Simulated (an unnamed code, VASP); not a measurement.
## Zn3CdTe4: VASP beside the unnamed code

```
CELL_PARAMETERS angstrom
4.43807 0.00000 0.00000
0.00000 8.89850 0.00000
0.00000 0.00000 6.29377
ATOMIC_POSITIONS crystal
Zn 0.00000 0.75819 0.00030
Zn 0.50000 0.00000 0.50089
Zn 0.00000 0.24181 0.00030
Cd 0.50000 0.50000 0.50080
Te 0.50000 0.76198 0.75948
Te 0.00000 0.00000 0.25757
Te 0.50000 0.23802 0.75948
Te 0.00000 0.50000 0.22118
```

Alike in both runs: task single point; functional PBE; k mesh 4 × 2 × 4; occupations gaussian, width 0.1 eV; no spin polarisation.

|  | VASP | unnamed code |
| --- | --- | --- |
| version | VASP 6.6.1 | unnamed code |
| potentials or method | VASP PAW PBE potentials, release 64 (Zn, Cd, Te) | scalar-relativistic, plane waves, PAW |
| plane-wave cutoff (eV) | 520 | 420 |
| valence electrons in the cell | 72 | 120 |

|  | VASP | unnamed code | unnamed code less VASP |
| --- | --- | --- | --- |
| gap on the k mesh at the Fermi level (eV) | 0.87 | 0.87 | +0.001 |
| least direct gap on the mesh (eV) | 0.87 | 0.87 | +0.001 |
| pressure (GPa) | 0.2 | 0.1 | -0.09 |
| traceless stress, the component that is largest in VASP (GPa) | -0.20 | -0.20 | -0.001 |
| rms of the force components (eV/Å) | 0.005 | 0.004 | -0.0013 |

Atom by atom the forces differ by 0.002 eV/Å (rms over components). With one functional, cell and mesh, what is left measures potentials, basis and numerics. VASP's potentials hold 72 valence electrons a cell and the unnamed code's 120, so a difference there can come from the potentials and not from the codes.

Spin-orbit coupling is off throughout.

Time and hardware:

- unnamed code: 3.5 s of wall time on 4 threads of an Intel Xeon 6975P-C (Granite Rapids), started by `dft run input.yaml --threads 4 --pin off --max-ram 8192MiB --backend cpu --events-out ev --progress --plain --runs-dir out`.

Each run was timed once on a shared host, so it is rough. A time includes anything else that the run computed. The unnamed code was a development build. These times show the scale of the cost.
